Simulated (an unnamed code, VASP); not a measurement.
## Sn2PbO2 in VASP and in the unnamed code

File INCAR:

```
SYSTEM = Sn2PbO2
ALGO = Fast
EDIFF = 1E-6
ENCUT = 520
GGA = PE
ISIF = 2
ISMEAR = 0
LASPH = .TRUE.
LCHARG = .FALSE.
LREAL = .FALSE.
LWAVE = .FALSE.
NBANDS = 35
NELM = 60
PREC = Accurate
SIGMA = 0.1
```

File KPOINTS:

```
k-points
0
G
  4 4 4
  0 0 0
```

POSCAR

```
Sn2PbO2
1.0
    4.0606956000      0.0000000000      0.0000000000
    0.0000000000      4.0606956000      0.0000000000
    0.0000000000      0.0000000000      6.6690667000
Sn Pb O
2 1 2
Direct
    0.5000000000      0.5000000000      0.5000000000
    0.0000000000      0.0000000000      0.0000000000
    0.0000000000      0.0000000000      0.5000000000
    0.5000000000      0.5000000000      0.0809411100
    0.5000000000      0.5000000000      0.9190588900
```

Input for the unnamed code:

```yaml
crystal:
  lattice:
    - [4.0606956, 0.0, 0.0]
    - [0.0, 4.0606956, 0.0]
    - [0.0, 0.0, 6.6690667]
  atoms:
    - { symbol: Sn, position: [0.5, 0.5, 0.5] }
    - { symbol: Sn, position: [0.0, 0.0, 0.0] }
    - { symbol: Pb, position: [0.0, 0.0, 0.5] }
    - { symbol: O, position: [0.5, 0.5, 0.08094111] }
    - { symbol: O, position: [0.5, 0.5, 0.91905889] }
basis:
  ecutwfc: 420
kpoints:
  mp_grid: { grid: [4, 4, 4] }
hamiltonian:
  xc: pbe
scf:
  occupations: { method: gaussian, width: 0.1 }
  lower_state_search: "off"
output:
  forces: true
  stress: true
  eigenvalues: true
```

Alike in both runs: task single point; functional PBE; k mesh 4 × 4 × 4; occupations gaussian, width 0.1 eV; no spin polarisation.

```csv
,VASP,unnamed code
version,VASP 6.6.1,unnamed code
potentials or method,"VASP PAW PBE potentials, release 64 (Sn_d, Pb_d, O)","scalar-relativistic, plane waves, PAW"
plane-wave cutoff (eV),520,420
valence electrons in the cell,54,54
```

|  | VASP | unnamed code | unnamed code less VASP |
| --- | --- | --- | --- |
| gap on the k mesh at the Fermi level (eV) | none | none | - |
| pressure (GPa) | 20.6 | 18.6 | -1.96 |
| traceless stress, the component that is largest in VASP (GPa) | 25.54 | 21.30 | -4.242 |
| rms of the force components (eV/Å) | 10.262 | 8.727 | -1.5353 |

Atom by atom the forces differ by 1.535 eV/Å (rms over components). A gap of «none» marks a metal or a gap that the smearing closes. The functional is the same, so the differences come from potentials, cutoffs and numerics.

The k mesh is coarse, so the values compare programs but aren't converged. Spin-orbit coupling is off throughout. Noted on VASP's run: the standard files for N, O and F lose accuracy on very short bonds.

Run times:

- unnamed code: 7.9 s of wall time on 1 thread of an Intel Xeon Platinum 8259CL (Skylake/Cascade Lake), started by `dft run input.yaml --threads 1 --pin off --max-ram 2560MiB --backend cpu --events-out ev --progress --plain --runs-dir out`.

Each run was timed once on a shared host, so it is rough. A time includes anything else that the run computed. The unnamed code was a development build.
